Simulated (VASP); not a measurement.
# CdCoCl4 (Cmmm) in VASP: single point with PBE

Aim: the single point of CdCoCl4 with PBE.

Program: VASP 6.6.1. These are calculated values, not measurements. Logs are shortened: lines on timing, memory, paths and dates and some standing lists are left out, and cuts for length are marked.

## Step 1: The cell of the first run

Symmetry: Cmmm, No. 65, orthorhombic system. The conventional cell has a = 8.529 Å, b = 8.599 Å, c = 3.805 Å, α = 90.00°, β = 90.00°, γ = 90.00°. Cd (site symmetry mmm) has 6 Cl at 2.61 to 2.74 Å within 3.4 Å. Within 3.2 Å of Co (site symmetry mmm) lie 6 Cl at 2.46 to 2.47 Å. Cl (site symmetry 2mm) has 1 Co at 2.47 Å and 2 Cd at 2.61 Å within 3.3 Å. Cl (site symmetry m2m) has 2 Co at 2.46 Å and 1 Cd at 2.74 Å and 1 Cl at 3.12 Å within 3.2 Å.

## Step 2: Single point, PBE, collinear spin, ferromagnetic start

Input file INCAR:

```
SYSTEM = CdCoCl4
ALGO = Normal ; EDIFF = 1E-6
ENCUT = 600 ; GGA = PE
GGA_COMPAT = .False. ; ISIF = 2
ISMEAR = 0 ; ISPIN = 2
KPAR = 4 ; LASPH = .True.
LCHARG = .False. ; LMAXMIX = 4
LORBIT = 11 ; LREAL = .False.
LWAVE = .False. ; MAGMOM = 0 2.76 0 0 0.11 0.11
NBANDS = 38 ; NELM = 200
PREC = Accurate ; SIGMA = 0.02
```

Input file KPOINTS:

```
k-points
0
Gamma
  6 6 10
  0 0 0
```

Input file POSCAR:

```
CdCoCl4
1.0
    4.2992657577     -4.2645021346      0.0000000000
    4.2992657577      4.2645021346      0.0000000000
    0.0000000000      0.0000000000      3.8052334978
Cd Co Cl
1 1 4
Direct
    0.0000000000      0.0000000000      0.0000000000
    0.5000000000      0.5000000000      0.5000000000
    0.2100593041      0.7899406959      0.5000000000
    0.7899406959      0.2100593041      0.5000000000
    0.3186829314      0.3186829314      0.0000000000
    0.6813170686      0.6813170686      0.0000000000
```

Potentials or basis: VASP PAW PBE potentials, release 64 (Cd, Co, Cl).

Launch:

```bash
> cat potpaw_PBE.64/Cd/POTCAR potpaw_PBE.64/Co/POTCAR potpaw_PBE.64/Cl/POTCAR > POTCAR
> mpirun -np 4 vasp_std > vasp.out
```

OUTCAR:

```text
SYSTEM = CdCoCl4
   EDIFF = 1E-6
   ENCUT = 600
   GGA = PE
   ISIF = 2
   ISMEAR = 0
   ISPIN = 2
   LASPH = .True.
   LORBIT = 11
   LREAL = .False.
   NELM = 200
   PREC = Accurate

 ion  position               nearest neighbor table
   1  0.000  0.000  0.000-   3 2.61   4 2.61   3 2.61   4 2.61   5 2.74   6 2.74
   2  0.500  0.500  0.500-   5 2.46   6 2.46   5 2.46   6 2.46   3 2.47   4 2.47
   3  0.210  0.790  0.500-   2 2.47   1 2.61   1 2.61
   4  0.790  0.210  0.500-   2 2.47   1 2.61   1 2.61
   5  0.319  0.319  0.000-   2 2.46   2 2.46   1 2.74
   6  0.681  0.681  0.000-   2 2.46   2 2.46   1 2.74

  LATTYP: Found a base centered orthorhombic cell.
 ALAT       =     8.5290042692
 B/A-ratio  =     1.0081518597
 C/A-ratio  =     0.4461521389

  Lattice vectors:

 A1 = (  -4.2992657577,  -4.2645021346,   0.0000000000)
 A2 = (   4.2992657577,  -4.2645021346,   0.0000000000)
 A3 = (   0.0000000000,   0.0000000000,   3.8052334978)

Analysis of symmetry for initial positions (statically):
=====================================================================
 Subroutine PRICEL returns:
 Original cell was already a primitive cell.

 Routine SETGRP: Setting up the symmetry group for a
 base centered orthorhombic supercell.

 Subroutine GETGRP returns: Found  8 space group operations
 (whereof  8 operations were pure point group operations)
 out of a pool of  8 trial point group operations.

The static configuration has the point symmetry D_2h.

Analysis of symmetry for dynamics (positions and initial velocities):
=====================================================================
 Subroutine PRICEL returns:
 Original cell was already a primitive cell.

 Routine SETGRP: Setting up the symmetry group for a
 base centered orthorhombic supercell.

 Subroutine GETGRP returns: Found  8 space group operations
 (whereof  8 operations were pure point group operations)
 out of a pool of  8 trial point group operations.

The dynamic configuration has the point symmetry D_2h.

Analysis of structural, dynamic, and magnetic symmetry:
=====================================================================
 Subroutine PRICEL returns:
 Original cell was already a primitive cell.

 Routine SETGRP: Setting up the symmetry group for a
 base centered orthorhombic supercell.

 Subroutine GETGRP returns: Found  8 space group operations
 (whereof  8 operations were pure point group operations)
 out of a pool of  8 trial point group operations.

The overall configuration has the point symmetry D_2h.

 Subroutine INISYM returns: Found  8 space group operations
 (whereof  8 operations are pure point group operations),
 and found     1 'primitive' translations

----------------------------------------------------------------------------------------

                                     Primitive cell

  volume of cell :     139.5320

  direct lattice vectors                    reciprocal lattice vectors
     4.299265758 -4.264502135  0.000000000     0.116298928 -0.117246981  0.000000000
     4.299265758  4.264502135  0.000000000     0.116298928  0.117246981  0.000000000
     0.000000000  0.000000000  3.805233498     0.000000000  0.000000000  0.262795963

  length of vectors
     6.055548242  6.055548242  3.805233498     0.165143257  0.165143257  0.262795963

  position of ions in fractional coordinates (direct lattice)
     0.000000000  0.000000000  0.000000000
     0.500000000  0.500000000  0.500000000
     0.210059304  0.789940696  0.500000000
     0.789940696  0.210059304  0.500000000
     0.318682931  0.318682931  0.000000000
     0.681317069  0.681317069  0.000000000

  ion indices of the primitive-cell ions
   primitive index   ion index
                 1           1
                 2           2
                 3           3
                 4           4
                 5           5
                 6           6

[... 31 lines left out ...]
  0.500000  0.000000  0.000000      2.000000
  0.166667  0.166667  0.000000      2.000000
  0.333333  0.166667  0.000000      4.000000
[... 16 lines left out ...]
  0.333333  0.333333  0.100000      4.000000
  0.500000  0.333333  0.100000      8.000000
 [... further k-points ...]
   k-points           NKPTS =     78   k-points in BZ     NKDIM =     78   number of bands    NBANDS=     38
   number of dos      NEDOS =    301   number of ions     NIONS =      6
   total plane-waves  NPLWV =  69120
   dimension x,y,z NGX =    48 NGY =   48 NGZ =   30
   dimension x,y,z NGXF=    96 NGYF=   96 NGZF=   60
   ions per type =               1   1   4
   NGX,Y,Z   is equivalent  to a cutoff of  13.18, 13.18, 13.11 a.u.
   NGXF,Y,Z  is equivalent  to a cutoff of  26.36, 26.36, 26.21 a.u.
 SYSTEM =  CdCoCl4
   PREC   = accura    normal or accurate (medium, high low for compatibility)
   ISTART =      0    job   : 0-new  1-cont  2-samecut
   ICHARG =      2    charge: 1-file 2-atom 10-const
   ISPIN  =      2    spin polarized calculation?
   LNONCOLLINEAR =      F non collinear calculations
   LSORBIT =      F    spin-orbit coupling
   LASPH  =      T    aspherical Exc in radial PAW
   ENCUT  =  600.0 eV  44.10 Ry    6.64 a.u.  12.09 12.09  7.60*2*pi/ulx,y,z
   NELM   =    200;   NELMIN=  2; NELMDL= -5     # of ELM steps
   EDIFF  = 0.1E-05   stopping-criterion for ELM
   LREAL  =      F    real-space projection
   EDIFFG = 0.1E-04   stopping-criterion for IOM
   NSW    =      0    number of steps for IOM
   IBRION =     -1    ionic relax: 0-MD 1-quasi-New 2-CG
   NFREE  =      0    steps in history (QN), initial steepest desc. (CG)
   ISIF   =      2    stress and relaxation
   ISYM   =      2    0-nonsym 1-usesym 2-fastsym
   POTIM  = 0.5000    time-step for ionic-motion
   TEBEG  =    0.0;   TEEND  =   0.0 temperature during run
   PSTRESS=    0.0 pullay stress
   NELECT =      49.0000    total number of electrons
   NUPDOWN=      -1.0000    fix difference up-down
   EMIN   =  10.00;   EMAX   =-10.00  energy-range for DOS
   EFERMI =   0.00;   METHOD = LEGACY
   ISMEAR =     0;   SIGMA  =   0.02  broadening in eV -4-tet -1-fermi 0-gaus
   EFERMI_NEDOS =   21; number of points for ismear=-14 and -15
   IALGO  =     38    algorithm
   IMIX   =      4    mixing-type and parameters
     AMIX     =   0.40;   BMIX     =  1.00
     AMIX_MAG =   1.60;   BMIX_MAG =  1.00
  volume/ion in A,a.u.               =      23.26       156.93
  Fermi-wavevector in a.u.,A,eV,Ry     =   1.155001  2.182635 18.150531  1.334026
  Thomas-Fermi vector in A             =   2.291633
   LORBIT       =     11    0 simple, 1 ext, 2 COOP (PROOUT), +10 PAW based schemes
   GGA     = PE    functional components
   LHFCALC =     F    Hartree Fock is set to
   AEXX    =    0.0000 exact exchange contribution
   IVDW    =     0    specifies the selected vdW correction
   LEPSILON=     F    determine dielectric tensor
   LRPA    =     F    only Hartree local field effects (RPA)
 spin polarized calculation
 Gauss-broadening in eV      SIGMA  =   0.02
  energy-cutoff  :      600.00
  volume of cell :      139.53
 maximum number of plane-waves:      4678
   NGX = 25   NGY = 25   NGZ = 15

 number of electron      48.9999998 magnetization       2.9999089

 Free energy of the ion-electron system (eV)
  ---------------------------------------------------
  ext. energy  EPLUGINS =         0.00000000
  ---------------------------------------------------
  free energy    TOTEN  =       -19.74100059 eV

  energy without entropy =      -19.74100059  energy(sigma->0) =      -19.74100059

 E-fermi :   1.8396     XC(G=0):  -8.9759

 val. band max:        1.7191801521   @ k =   0.0000   0.0000   0.5000
 cond. band min:       2.0977731800   @ k =   0.5000   0.5000   0.5000
 fundamental gap:      0.3785930279
 Fermi energy:         1.8396012999

 spin component 1

 k-point     1 :       0.0000    0.0000    0.0000
  band No.  band energies     occupation
      1     -13.5878      1.00000
      2     -12.9211      1.00000
      3     -12.7808      1.00000
      4     -12.6293      1.00000
      5      -6.2704      1.00000
      6      -6.2226      1.00000
[... 925 lines left out ...]
     35      10.7074      0.00000
     36      11.0976      0.00000

 [... further k-points ...]

 spin component 2

 k-point     1 :       0.0000    0.0000    0.0000
  band No.  band energies     occupation
      1     -13.4847      1.00000
      2     -12.8449      1.00000
      3     -12.6604      1.00000
      4     -12.4899      1.00000
      5      -6.2594      1.00000
      6      -6.1924      1.00000
[... 925 lines left out ...]
     35      10.8350      0.00000
     36      11.3240      0.00000

 [... further k-points ...]

 [bands above 36 left out]

------------------------ aborting loop because EDIFF is reached ----------------------------------------

  FORCE on cell =-STRESS in cart. coord.  units (eV):
  Direction    XX          YY          ZZ          XY          YZ          ZX
  --------------------------------------------------------------------------------------
  -------------------------------------------------------------------------------------
  Total        0.0394125      0.0817579      0.0919923      0.0000000      0.0000000      0.0000000
  in kB        0.4525537      0.9387860      1.0563019      0.0000000      0.0000000      0.0000000
  external PRESSURE =       0.8158805 kB  Pullay stress =       0.0000000 kB

 VOLUME and BASIS-vectors are now :
 -----------------------------------------------------------------------------
  energy-cutoff  :      600.00
  volume of cell :      139.53
      direct lattice vectors                 reciprocal lattice vectors
     4.299265758 -4.264502135  0.000000000     0.116298928 -0.117246981  0.000000000
     4.299265758  4.264502135  0.000000000     0.116298928  0.117246981  0.000000000
     0.000000000  0.000000000  3.805233498     0.000000000  0.000000000  0.262795963

 POSITION                                       TOTAL-FORCE (eV/Angst)
 -----------------------------------------------------------------------------------
      0.00000      0.00000      0.00000         0.000000      0.000000      0.000000
      4.29927      0.00000      1.90262         0.000000      0.000000      0.000000
      4.29927      2.47291      1.90262         0.000000     -0.036553      0.000000
      4.29927     -2.47291      1.90262         0.000000      0.036553      0.000000
      2.74021      0.00000      0.00000         0.019941      0.000000     -0.000000
      5.85833      0.00000      0.00000        -0.019941      0.000000      0.000000
 -----------------------------------------------------------------------------------
    total drift:                               -0.000000     -0.000000      0.000000

  FREE ENERGIE OF THE ION-ELECTRON SYSTEM (eV)
  ---------------------------------------------------
  free  energy   TOTEN  =       -19.7410005939 eV

  energy  without entropy=      -19.7410005939  energy(sigma->0) =      -19.74100059

 total charge

# of ion       s       p       d       tot
------------------------------------------
    1        0.326   0.225   9.618  10.169
    2        0.275   0.287   7.070   7.631
    3        1.599   3.520   0.000   5.119
    4        1.599   3.520   0.000   5.119
    5        1.598   3.515   0.000   5.113
    6        1.598   3.515   0.000   5.113
--------------------------------------------------
tot          6.993  14.583  16.687  38.263

 magnetization (x)

# of ion       s       p       d       tot
------------------------------------------
    1        0.005   0.005   0.005   0.015
    2        0.012   0.009   2.496   2.518
    3        0.005   0.053   0.000   0.058
    4        0.005   0.053   0.000   0.058
    5        0.008   0.096   0.000   0.103
    6        0.008   0.096   0.000   0.103
--------------------------------------------------
tot          0.042   0.311   2.501   2.855
```

It took 4.8 min on 4 MPI ranks of Intel Xeon Platinum 8488C (Sapphire Rapids), shared host; peak memory 0.83 GiB.

Results:

| Quantity | Value |
| --- | --- |
| Free energy | -19.7410 eV |
| Pressure | 0.1 GPa |
| Largest force | 0.037 eV/Å |
| Band gap on the k mesh | 0.38 eV (least direct gap 0.44 eV) |
| Net moment | 3.00 μB per cell |
| Site moments | Cd +0.01; Co +2.52; Cl +0.06, +0.10 (each value once) μB |
| Valence electrons inside the program's atomic spheres | Cd 10.17; Co 7.63; Cl 5.12, 5.11 (each value once) |

Forces on the atoms (eV/Å):
```
Cd   0.000  0.000  0.000
Co   0.000  0.000  0.000
Cl   0.000 -0.037  0.000
Cl   0.000  0.037  0.000
Cl   0.020  0.000  0.000
Cl  -0.020  0.000  0.000
```

Levels at points of the mesh, in eV from the valence-band top:
Spin up:
| k point | band 23 | band 24 | band 25 | band 26 | band 27 | band 28 | band 29 | band 30 |
| --- | --- | --- | --- | --- | --- | --- | --- | --- |
| (0.00, 0.00, 0.00) | -1.20 | -1.17 | -0.85 | -0.38 | 1.91 | 5.37 | 5.52 | 5.68 |
| (0.50, 0.00, 0.00) | -1.48 | -1.41 | -0.89 | -0.40 | 3.18 | 4.71 | 5.91 | 6.33 |
| (0.50, 0.50, 0.00) | -1.75 | -1.55 | -1.21 | -0.41 | 3.42 | 5.19 | 6.39 | 6.82 |
| (0.00, 0.00, 0.50) | -2.04 | -1.38 | -1.08 | -1.07 | 3.50 | 5.47 | 7.15 | 7.53 |
| (0.50, 0.00, 0.50) | -1.86 | -1.15 | -0.64 | -0.48 | 3.73 | 5.68 | 5.77 | 6.13 |
| (0.50, 0.50, 0.50) | -1.74 | -1.19 | -1.05 | -1.04 | 2.82 | 4.19 | 6.48 | 7.10 |
Spin down:
```tsv
k point	band 20	band 21	band 22	band 23	band 24	band 25	band 26	band 27
(0.00, 0.00, 0.00)	-1.43	-1.12	-0.67	-0.26	0.60	1.34	1.87	2.22
(0.50, 0.00, 0.00)	-1.42	-1.30	-0.58	-0.41	0.62	1.47	1.84	3.25
(0.50, 0.50, 0.00)	-1.85	-1.63	-0.54	-0.26	0.64	0.72	1.85	3.79
(0.00, 0.00, 0.50)	-2.01	-1.97	-0.28	0.00	0.44	0.88	1.45	3.55
(0.50, 0.00, 0.50)	-1.77	-1.68	-0.22	-0.10	0.40	1.41	1.47	3.87
(0.50, 0.50, 0.50)	-1.72	-1.64	-0.27	-0.16	0.38	1.13	1.46	2.87
```

Caveat: a cell with one magnetic atom can't hold antiferromagnetic order, which such compounds often take. A k mesh can miss the band edges.
